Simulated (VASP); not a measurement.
# AlAs (R3m) in VASP: a series of runs

AlAs is run at these levels: PBEsol; tasks: single point.

Everything below comes from runs of VASP 6.6.1. Logs are shortened: lines on timing, memory, paths and dates and some standing lists are left out, and cuts for length are marked.

### 1 The cell of the first run

The structure is trigonal, space group R3m (No. 160). The conventional cell has a = 4.001 Å, b = 4.001 Å, c = 9.844 Å, α = 90.00°, β = 90.00°, γ = 120.00°. Within 3.2 Å of Al (site symmetry 3m) lie 4 As at 2.45 to 2.46 Å. As (site symmetry 3m) has 4 Al at 2.45 to 2.46 Å within 3.2 Å.

### 2 Single point, PBEsol

Contents of INCAR:

```
PREC = Accurate ; ENCUT = 500
EDIFF = 1E-6 ; ISMEAR = 0
SIGMA = 0.02 ; LREAL = False
LASPH = True ; NELM = 120
ALGO = Normal ; ISIF = 2
LWAVE = False ; LCHARG = True
GGA = PS ; LELF = True
LVHAR = True ; NBANDS = 11
GGA_COMPAT = False
```

Contents of KPOINTS:

```
regular mesh
0
Gamma
  9 9 11
```

Contents of POSCAR:

```
AlAs
1.0
    4.0010046249      0.0000000000      0.0000210222
   -2.0005023124      3.4649716459     -0.0000210222
    2.0005195861     -1.1550005215      3.2813668609
Al As
1 1
Direct
   -0.0002273431      0.0002273431      0.0006814806
    0.7502273431      0.2497726569      0.7493185194
```

Potentials or basis: VASP PAW PBE potentials, release 64 (Al, As).

Run with:

```bash
$ cat potpaw_PBE.64/Al/POTCAR potpaw_PBE.64/As/POTCAR > POTCAR
$ mpirun -np 1 vasp_std > vasp.out
```

OUTCAR:

```text
PREC = Accurate
   ENCUT = 500
   EDIFF = 1E-6
   ISMEAR = 0
   LREAL = False
   LASPH = True
   NELM = 120
   ISIF = 2
   GGA = PS

 ion  position               nearest neighbor table
   1  1.000  0.000  0.001-   2 2.45   2 2.45   2 2.45   2 2.46
   2  0.750  0.250  0.749-   1 2.45   1 2.45   1 2.45   1 2.46

  LATTYP: Found a trigonal (rhomboedric) cell.
 ALAT       =     4.0128789054
 COS(alpha) =     0.5029546648

  Lattice vectors:

 A1 = (   0.0000172737,   2.3099711244,   3.2813458387)
 A2 = (  -2.0004850388,  -1.1550005215,   3.2813458387)
 A3 = (   2.0005195861,  -1.1550005215,   3.2813668609)

Analysis of symmetry for initial positions (statically):
=====================================================================
 Subroutine PRICEL returns:
 Original cell was already a primitive cell.

 Routine SETGRP: Setting up the symmetry group for a
 trigonal (rhombohedral) supercell.

 Subroutine GETGRP returns: Found  6 space group operations
 (whereof  6 operations were pure point group operations)
 out of a pool of 12 trial point group operations.

The static configuration has the point symmetry C_3v.

Analysis of symmetry for dynamics (positions and initial velocities):
=====================================================================
 Subroutine PRICEL returns:
 Original cell was already a primitive cell.

 Routine SETGRP: Setting up the symmetry group for a
 trigonal (rhombohedral) supercell.

 Subroutine GETGRP returns: Found  6 space group operations
 (whereof  6 operations were pure point group operations)
 out of a pool of 12 trial point group operations.

The dynamic configuration has the point symmetry C_3v.

 Subroutine INISYM returns: Found  6 space group operations
 (whereof  6 operations are pure point group operations),
 and found     1 'primitive' translations

----------------------------------------------------------------------------------------

                                     Primitive cell

  volume of cell :      45.4906

  direct lattice vectors                    reciprocal lattice vectors
     4.001004625  0.000000000  0.000021022     0.249937760  0.144301017 -0.101584995
    -2.000502312  3.464971646 -0.000021022    -0.000000534  0.288602958  0.101584995
     2.000519586 -1.155000522  3.281366861    -0.000001601  0.000000924  0.304752353

  length of vectors
     4.001004625  4.001004625  4.012913318     0.305959440  0.305959440  0.304752353

  position of ions in fractional coordinates (direct lattice)
     0.999772657  0.000227343  0.000681481
     0.750227343  0.249772657  0.749318519

  ion indices of the primitive-cell ions
   primitive index   ion index
                 1           1
                 2           2

----------------------------------------------------------------------------------------

 KPOINTS: regular mesh

Automatic generation of k-mesh.
 Grid dimensions read from file:
 generate k-points for:    9    9   11

 Generating k-lattice:

  Cartesian coordinates                     Fractional coordinates (reciprocal lattice)
     0.027770862  0.016033446 -0.011287222     0.111111111  0.000000000 -0.000000000
    -0.000000059  0.032066995  0.011287222     0.000000000  0.111111111 -0.000000000
    -0.000000146  0.000000084  0.027704759     0.000000000  0.000000000  0.090909091

  Length of vectors
     0.033995493  0.033995493  0.027704759

  Shift w.r.t. Gamma in fractional coordinates (k-lattice)
     0.000000000  0.000000000  0.000000000

 -----------------------------------------------------------------------------
|                                                                             |
|           W    W    AA    RRRRR   N    N  II  N    N   GGGG   !!!           |
|           W    W   A  A   R    R  NN   N  II  NN   N  G    G  !!!           |
|           W    W  A    A  R    R  N N  N  II  N N  N  G       !!!           |
|           W WW W  AAAAAA  RRRRR   N  N N  II  N  N N  G  GGG   !            |
|           WW  WW  A    A  R   R   N   NN  II  N   NN  G    G                |
|           W    W  A    A  R    R  N    N  II  N    N   GGGG   !!!           |
|                                                                             |
|     Your reciprocal lattice and k-lattice belong to different lattice       |
|     classes:                                                                |
|                                                                             |
|        The reciprocal lattice is rhombohedral (trigonal),                   |
|        whereas your k-lattice is base-centered monoclinic.                  |
|                                                                             |
|     Results are often still useful ...                                      |
|                                                                             |
 -----------------------------------------------------------------------------

 WARNING: IBZKPT: internal override: KBLOWUP is changed to .FALSE.
      ... skipping the blow-up phase ...

 Subroutine IBZKPT returns following result:
 ===========================================

 Found    250 irreducible k-points:

 Following reciprocal coordinates:
            Coordinates               Weight
  0.000000  0.000000  0.000000      1.000000
  0.111111 -0.000000  0.000000      4.000000
  0.222222 -0.000000  0.000000      4.000000
  0.333333 -0.000000  0.000000      4.000000
  0.444444 -0.000000  0.000000      4.000000
  0.111111  0.111111  0.000000      2.000000
[... 16 lines left out ...]
 -0.333333  0.333333 -0.000000      2.000000
  0.444444  0.444444  0.000000      2.000000
 [... further k-points ...]
   k-points           NKPTS =    250   k-points in BZ     NKDIM =    250   number of bands    NBANDS=     11
   number of dos      NEDOS =    301   number of ions     NIONS =      2
   total plane-waves  NPLWV =  27000
   dimension x,y,z NGX =    30 NGY =   30 NGZ =   30
   dimension x,y,z NGXF=    60 NGYF=   60 NGZF=   60
   ions per type =               1   1
   NGX,Y,Z   is equivalent  to a cutoff of  12.47, 12.47, 12.43 a.u.
   NGXF,Y,Z  is equivalent  to a cutoff of  24.93, 24.93, 24.86 a.u.
 SYSTEM =  unknown system
   PREC   = accura    normal or accurate (medium, high low for compatibility)
   ISTART =      0    job   : 0-new  1-cont  2-samecut
   ICHARG =      2    charge: 1-file 2-atom 10-const
   ISPIN  =      1    spin polarized calculation?
   LNONCOLLINEAR =      F non collinear calculations
   LSORBIT =      F    spin-orbit coupling
   LASPH  =      T    aspherical Exc in radial PAW
   ENCUT  =  500.0 eV  36.75 Ry    6.06 a.u.   7.29  7.29  7.32*2*pi/ulx,y,z
   NELM   =    120;   NELMIN=  2; NELMDL= -5     # of ELM steps
   EDIFF  = 0.1E-05   stopping-criterion for ELM
   LREAL  =      F    real-space projection
   EDIFFG = 0.1E-04   stopping-criterion for IOM
   NSW    =      0    number of steps for IOM
   IBRION =     -1    ionic relax: 0-MD 1-quasi-New 2-CG
   NFREE  =      0    steps in history (QN), initial steepest desc. (CG)
   ISIF   =      2    stress and relaxation
   ISYM   =      2    0-nonsym 1-usesym 2-fastsym
   POTIM  = 0.5000    time-step for ionic-motion
   TEBEG  =    0.0;   TEEND  =   0.0 temperature during run
   PSTRESS=    0.0 pullay stress
   NELECT =       8.0000    total number of electrons
   NUPDOWN=      -1.0000    fix difference up-down
   EMIN   =  10.00;   EMAX   =-10.00  energy-range for DOS
   EFERMI =   0.00;   METHOD = LEGACY
   ISMEAR =     0;   SIGMA  =   0.02  broadening in eV -4-tet -1-fermi 0-gaus
   EFERMI_NEDOS =   21; number of points for ismear=-14 and -15
   IALGO  =     38    algorithm
   IMIX   =      4    mixing-type and parameters
     AMIX     =   0.40;   BMIX     =  1.00
     AMIX_MAG =   1.60;   BMIX_MAG =  1.00
  volume/ion in A,a.u.               =      22.75       153.49
  Fermi-wavevector in a.u.,A,eV,Ry     =   0.917200  1.733258 11.445992  0.841257
  Thomas-Fermi vector in A             =   2.042142
   LORBIT       =      0    0 simple, 1 ext, 2 COOP (PROOUT), +10 PAW based schemes
   GGA     = PS    functional components
   LHFCALC =     F    Hartree Fock is set to
   AEXX    =    0.0000 exact exchange contribution
   IVDW    =     0    specifies the selected vdW correction
   LEPSILON=     F    determine dielectric tensor
   LRPA    =     F    only Hartree local field effects (RPA)
 non-spin polarized calculation
 Gauss-broadening in eV      SIGMA  =   0.02
  energy-cutoff  :      500.00
  volume of cell :       45.49
 maximum number of plane-waves:      1176
 NGX is ok and might be reduce to    30
   NGX = 15   NGY = 15   NGZ = 15

 number of electron       8.0000000 magnetization

 Free energy of the ion-electron system (eV)
  ---------------------------------------------------
  ext. energy  EPLUGINS =         0.00000000
  ---------------------------------------------------
  free energy    TOTEN  =       -10.06535809 eV

  energy without entropy =      -10.06535809  energy(sigma->0) =      -10.06535809

 E-fermi :   3.9519     XC(G=0):  -9.1840

 val. band max:        3.7876960917   @ k =   0.0000   0.0000   0.0000
 cond. band min:       5.1613295627   @ k =   0.4444  -0.0000   0.4545
 fundamental gap:      1.3736334710
 Fermi energy:         3.9518934066

 k-point     1 :       0.0000    0.0000    0.0000
  band No.  band energies     occupation
      1      -8.0947      2.00000
      2       3.7494      2.00000
      3       3.7877      2.00000
      4       3.7877      2.00000
      5       5.7299      0.00000
      6       8.0007      0.00000
      7       8.0501      0.00000
      8       8.0502      0.00000
      9      12.4696      0.00000
     10      12.7598      0.00000
     11      12.7599      0.00000

 k-point     2 :       0.1111   -0.0000    0.0000
  band No.  band energies     occupation
      1      -7.9732      2.00000
      2       2.5613      2.00000
      3       3.6237      2.00000
      4       3.6555      2.00000
      5       6.4357      0.00000
      6       8.2381      0.00000
      7       8.2808      0.00000
      8       8.3138      0.00000
      9      12.2046      0.00000
     10      12.2185      0.00000
     11      13.0905      0.00000
[... 295 lines left out ...]
 k-point    24 :       0.4444    0.4444    0.0000
  band No.  band energies     occupation
      1      -6.1212      2.00000
      2      -1.5931      2.00000
      3       1.1485      2.00000
      4       1.6546      2.00000
      5       5.4032      0.00000
      6       6.5846      0.00000
      7      13.3669      0.00000
      8      13.4224      0.00000
      9      14.2166      0.00000
     10      15.0997      0.00000
     11      17.1280      0.00000

 [... further k-points ...]

------------------------ aborting loop because EDIFF is reached ----------------------------------------

  FORCE on cell =-STRESS in cart. coord.  units (eV):
  Direction    XX          YY          ZZ          XY          YZ          ZX
  --------------------------------------------------------------------------------------
  -------------------------------------------------------------------------------------
  Total        0.2104099      0.2104099      0.0775094      0.0000000     -0.0000009      0.0000015
  in kB        7.4106307      7.4106307      2.7298785      0.0000000     -0.0000308      0.0000533
  external PRESSURE =       5.8503800 kB  Pullay stress =       0.0000000 kB

 VOLUME and BASIS-vectors are now :
 -----------------------------------------------------------------------------
  energy-cutoff  :      500.00
  volume of cell :       45.49
      direct lattice vectors                 reciprocal lattice vectors
     4.001004625  0.000000000  0.000021022     0.249937760  0.144301017 -0.101584995
    -2.000502312  3.464971646 -0.000021022    -0.000000534  0.288602958  0.101584995
     2.000519586 -1.155000522  3.281366861    -0.000001601  0.000000924  0.304752353

 POSITION                                       TOTAL-FORCE (eV/Angst)
 -----------------------------------------------------------------------------------
      4.00100      0.00000      0.00226         0.000000     -0.000000      0.000070
      4.00102     -0.00001      2.45880        -0.000000      0.000000     -0.000070
 -----------------------------------------------------------------------------------
    total drift:                               -0.000187      0.000108     -0.000050

  FREE ENERGIE OF THE ION-ELECTRON SYSTEM (eV)
  ---------------------------------------------------
  free  energy   TOTEN  =       -10.0653580863 eV

  energy  without entropy=      -10.0653580863  energy(sigma->0) =      -10.06535809
```

It took 4 min on 1 thread of Intel Xeon 8259CL, shared host; peak memory 0.26 GiB.

What came out:

```
Free energy            : -10.0654 eV
Pressure               : 0.6 GPa
Band gap on the k mesh : 1.37 eV (least direct gap 1.94 eV)
```

Stress tensor (GPa, compression positive):
```
0.74 0.00 0.00
0.00 0.74 0.00
0.00 0.00 0.27
```

Caveat: the PAW data sets were made with another functional, which shifts forces and pressure a little.

### 3 Single point, PBEsol

Contents of INCAR:

```
PREC = Accurate ; ENCUT = 500
EDIFF = 1E-6 ; ISMEAR = 0
SIGMA = 0.02 ; LREAL = F
LASPH = T ; NELM = 120
ALGO = Normal ; ISIF = 2
LWAVE = F ; LCHARG = F
GGA = PS ; ISYM = 0
NBANDS = 11 ; GGA_COMPAT = F
```

Contents of KPOINTS:

```
Automatic mesh
0
Gamma
  9 9 11
```

POSCAR is that of step 2.

Potentials or basis: VASP PAW PBE potentials, release 64 (Al, As).

Run with:

```bash
$ cat potpaw_PBE.64/Al/POTCAR potpaw_PBE.64/As/POTCAR > POTCAR
$ mpirun -np 1 vasp_std > vasp.out
```

OUTCAR:

```text
PREC = Accurate
   ENCUT = 500
   EDIFF = 1E-6
   ISMEAR = 0
   LREAL = F
   LASPH = T
   NELM = 120
   ISIF = 2
   GGA = PS
   ISYM = 0

 ion  position               nearest neighbor table
   1  1.000  0.000  0.001-   2 2.45   2 2.45   2 2.45   2 2.46
   2  0.750  0.250  0.749-   1 2.45   1 2.45   1 2.45   1 2.46

IMPORTANT INFORMATION: All symmetrisations will be switched off!
NOSYMM: (Re-)initialisation of all symmetry stuff for point group C_1.

----------------------------------------------------------------------------------------

                                     Primitive cell

  volume of cell :      45.4906

  direct lattice vectors                    reciprocal lattice vectors
     4.001004625  0.000000000  0.000021022     0.249937760  0.144301017 -0.101584995
    -2.000502312  3.464971646 -0.000021022    -0.000000534  0.288602958  0.101584995
     2.000519586 -1.155000522  3.281366861    -0.000001601  0.000000924  0.304752353

  length of vectors
     4.001004625  4.001004625  4.012913318     0.305959440  0.305959440  0.304752353

  position of ions in fractional coordinates (direct lattice)
     0.999772657  0.000227343  0.000681481
     0.750227343  0.249772657  0.749318519

  ion indices of the primitive-cell ions
   primitive index   ion index
                 1           1
                 2           2

----------------------------------------------------------------------------------------

 KPOINTS: Automatic mesh

Automatic generation of k-mesh.
 Grid dimensions read from file:
 generate k-points for:    9    9   11

 Generating k-lattice:

  Cartesian coordinates                     Fractional coordinates (reciprocal lattice)
     0.027770862  0.016033446 -0.011287222     0.111111111  0.000000000 -0.000000000
    -0.000000059  0.032066995  0.011287222     0.000000000  0.111111111 -0.000000000
    -0.000000146  0.000000084  0.027704759     0.000000000  0.000000000  0.090909091

  Length of vectors
     0.033995493  0.033995493  0.027704759
[... 103 lines left out ...]
   AEXX    =    0.0000 exact exchange contribution
   IVDW    =     0    specifies the selected vdW correction
   LEPSILON=     F    determine dielectric tensor
   LRPA    =     F    only Hartree local field effects (RPA)
 non-spin polarized calculation
 Gauss-broadening in eV      SIGMA  =   0.02
  energy-cutoff  :      500.00
  volume of cell :       45.49
 maximum number of plane-waves:      1176
 NGX is ok and might be reduce to    30
   NGX = 15   NGY = 15   NGZ = 15

 number of electron       8.0000000 magnetization

 Free energy of the ion-electron system (eV)
  ---------------------------------------------------
  ext. energy  EPLUGINS =         0.00000000
  ---------------------------------------------------
  free energy    TOTEN  =       -10.06535808 eV

  energy without entropy =      -10.06535808  energy(sigma->0) =      -10.06535808

 E-fermi :   3.9519     XC(G=0):  -9.1840

 val. band max:        3.7876950051   @ k =   0.0000   0.0000   0.0000
 cond. band min:       5.1613295361   @ k =   0.4444  -0.0000   0.4545
 fundamental gap:      1.3736345309
 Fermi energy:         3.9518913919

 k-point     1 :       0.0000    0.0000    0.0000
  band No.  band energies     occupation
      1      -8.0947      2.00000
      2       3.7494      2.00000
      3       3.7877      2.00000
      4       3.7877      2.00000
      5       5.7299      0.00000
      6       8.0007      0.00000
      7       8.0501      0.00000
      8       8.0502      0.00000
      9      12.4696      0.00000
     10      12.7598      0.00000
     11      12.7599      0.00000
[... 309 lines left out ...]
 k-point    24 :      -0.0000    0.3333   -0.0000
  band No.  band energies     occupation
      1      -7.1451      2.00000
      2      -0.7292      2.00000
      3       3.0942      2.00000
      4       3.1169      2.00000
      5       6.0604      0.00000
      6       8.5747      0.00000
      7       8.5985      0.00000
      8      11.1448      0.00000
      9      12.7272      0.00000
     10      12.7927      0.00000
     11      12.9874      0.00000

 [... further k-points ...]

------------------------ aborting loop because EDIFF is reached ----------------------------------------

  FORCE on cell =-STRESS in cart. coord.  units (eV):
  Direction    XX          YY          ZZ          XY          YZ          ZX
  --------------------------------------------------------------------------------------
  -------------------------------------------------------------------------------------
  Total        0.2103896      0.2104638      0.0775266      0.0000639      0.0000016     -0.0000024
  in kB        7.4099153      7.4125274      2.7304844      0.0022499      0.0000572     -0.0000838
  external PRESSURE =       5.8509757 kB  Pullay stress =       0.0000000 kB

 VOLUME and BASIS-vectors are now :
 -----------------------------------------------------------------------------
  energy-cutoff  :      500.00
  volume of cell :       45.49
      direct lattice vectors                 reciprocal lattice vectors
     4.001004625  0.000000000  0.000021022     0.249937760  0.144301017 -0.101584995
    -2.000502312  3.464971646 -0.000021022    -0.000000534  0.288602958  0.101584995
     2.000519586 -1.155000522  3.281366861    -0.000001601  0.000000924  0.304752353

 POSITION                                       TOTAL-FORCE (eV/Angst)
 -----------------------------------------------------------------------------------
      4.00100      0.00000      0.00226        -0.000003      0.000002      0.000070
      4.00102     -0.00001      2.45880         0.000003     -0.000002     -0.000070
 -----------------------------------------------------------------------------------
    total drift:                               -0.000001      0.000001     -0.000051

  FREE ENERGIE OF THE ION-ELECTRON SYSTEM (eV)
  ---------------------------------------------------
  free  energy   TOTEN  =       -10.0653580849 eV

  energy  without entropy=      -10.0653580849  energy(sigma->0) =      -10.06535808
```

Run time: 6.5 min. Hardware: 1 thread of Intel Xeon 8259CL, shared host; peak memory 0.35 GiB.

Results:

```
Free energy            : -10.0654 eV
Pressure               : 0.6 GPa
Band gap on the k mesh : 1.37 eV (least direct gap 1.94 eV)
```

Levels at points of the mesh, in eV from the valence-band top:
```tsv
k point	band 1	band 2	band 3	band 4	band 5	band 6	band 7	band 8
(0.00, 0.00, 0.00)	-11.88	-0.04	0.00	0.00	1.94	4.21	4.26	4.26
```

Caveat: the PAW data sets were made with another functional, which shifts forces and pressure a little. A k mesh can miss the band edges.

(Continued in part 2 of 2.)
